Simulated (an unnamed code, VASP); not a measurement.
## ZnO: VASP beside the unnamed code

```
Zn O
1.0
     3.14580    0.00000    0.00000
    -1.57290    2.72434    0.00000
     0.00000    0.00000    5.28966
Zn O
2 2
Direct
  0.33333 0.66667 0.00185
  0.66667 0.33333 0.50185
  0.33333 0.66667 0.35764
  0.66667 0.33333 0.85764
```

Alike in both runs: task single point; functional LDA; k mesh 12 × 12 × 6; occupations gaussian, width 0.05 eV; no spin polarisation.

|  | VASP | unnamed code |
| --- | --- | --- |
| version | VASP 6.6.1 | unnamed code |
| potentials or method | VASP PAW LDA potentials, release 64 (Zn, O), cutoff 520 eV | scalar-relativistic, plane waves, PAW |
| valence electrons in the cell | 36 | 36 |

|  | VASP | unnamed code | unnamed code less VASP |
| --- | --- | --- | --- |
| gap on the k mesh at the Fermi level (eV) | 0.80 | 0.79 | -0.011 |
| least direct gap on the mesh (eV) | 0.80 | 0.79 | -0.011 |
| pressure (GPa) | 0.9 | -0.2 | -1.15 |
| traceless stress, the component that is largest in VASP (GPa) | 2.49 | 2.10 | -0.390 |
| rms of the force components (eV/Å) | 0.380 | 0.364 | -0.0160 |

LDA's correlation is that of Perdew and Zunger in VASP and of Perdew and Wang (1992) in the unnamed code. Atom by atom the forces differ by 0.016 eV/Å (rms over components).

Time and hardware:

- unnamed code: 22 s of wall time on 1 thread of an Arm Neoverse N1, started by `dft run input.yaml --threads 1 --pin off --max-ram 2048MiB --backend cpu --events-out ev --progress --plain --runs-dir out`.

Each time is that of a single run on a shared host, so it is rough. A time includes anything else that the run computed. The unnamed code was a development build. These times show the scale of the cost.
